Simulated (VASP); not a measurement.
## Be16C (a cell with a defect): single point with PBEsol

Be16C (a cell with a defect):

```xyz
17
Lattice="-2.2900 -3.9664 0.0000 3.4350 -1.9832 0.0000 0.0000 0.0000 7.1769" Properties=species:S:1:pos:R:3 pbc="T T T"
Be   -0.0031   -3.9670   -0.0448
Be    0.0107   -2.5462    1.7350
Be   -0.0184   -3.9561    3.7233
Be    0.0327   -2.6311    5.4279
Be   -1.1503   -1.9486   -0.0465
Be    2.1844   -2.5852    1.7373
Be   -1.0656   -1.9283    3.6425
Be    2.2983   -2.6517    5.4240
Be    1.1349   -1.9801   -0.0455
Be    1.0644   -0.7267    1.7323
Be    1.2498   -2.0456    3.6402
Be    1.1492   -0.6991    5.4280
Be   -0.0349   -0.0150   -0.0465
Be    1.1634   -4.6384    1.6631
Be   -0.0132   -0.1007    3.6450
Be    1.1468   -4.6309    5.4263
C    -1.1437   -3.3123    2.6883
```

```yaml
Program: VASP 6.6.1
Task: single point
Functional: PBEsol
Potentials_or_basis: VASP PAW PBE potentials, release 64 (Be, C)
Cutoff: 520 eV
k_mesh: 5 × 6 × 4
Occupations: gaussian, width 0.15 eV
Spin: no spin polarisation
Dipole_correction: no
Further_INCAR_settings: LREAL = Auto; ALGO = Normal; EDIFF = 1e-07; NBANDS = 32
```

* Pressure: 8.2 GPa
* Largest force: 0.030 eV/Å
* Band gap on the k mesh: zero (bands 18 and 19 overlap by 1.08 eV)

Forces on the atoms (eV/Å):
```
Be  -0.007  0.005  0.001
Be   0.020 -0.004 -0.014
Be   0.013 -0.016  0.010
Be  -0.001 -0.002 -0.002
Be  -0.002  0.004 -0.006
Be  -0.009  0.000  0.009
Be  -0.012  0.023  0.016
Be   0.002 -0.002  0.001
Be  -0.003  0.001  0.002
Be   0.002  0.002  0.001
Be   0.005 -0.008 -0.006
Be  -0.002  0.001  0.000
Be  -0.002 -0.003 -0.009
Be  -0.011 -0.003 -0.014
Be  -0.011 -0.006  0.005
Be   0.008 -0.003 -0.008
C    0.010  0.012  0.013
```

Stress tensor (GPa, compression positive):
```
 3.84  1.76  2.93
 1.76  5.87 -1.69
 2.93 -1.69 14.80
```

Levels at points of the mesh, in eV from the Fermi level:
```tsv
k point	band 16	band 17	band 18	band 19	band 20	band 21
(0.00, 0.00, 0.00)	-1.21	-1.00	0.00	0.54	0.68	1.59
(0.00, 0.50, 0.00)	-2.58	-1.92	-1.05	0.38	0.45	0.96
(0.00, 0.00, 0.50)	-1.82	-0.84	0.02	0.23	0.73	1.85
(0.00, 0.50, 0.50)	-3.33	-1.61	-0.65	0.98	1.00	2.17
```

Run time: 11 min on 1 thread of Oxide Virtual Turin-like Processor, with other jobs on the host, peak memory 0.29 GiB.

Caveat: the PAW data sets were made with another functional, which shifts forces and pressure a little.
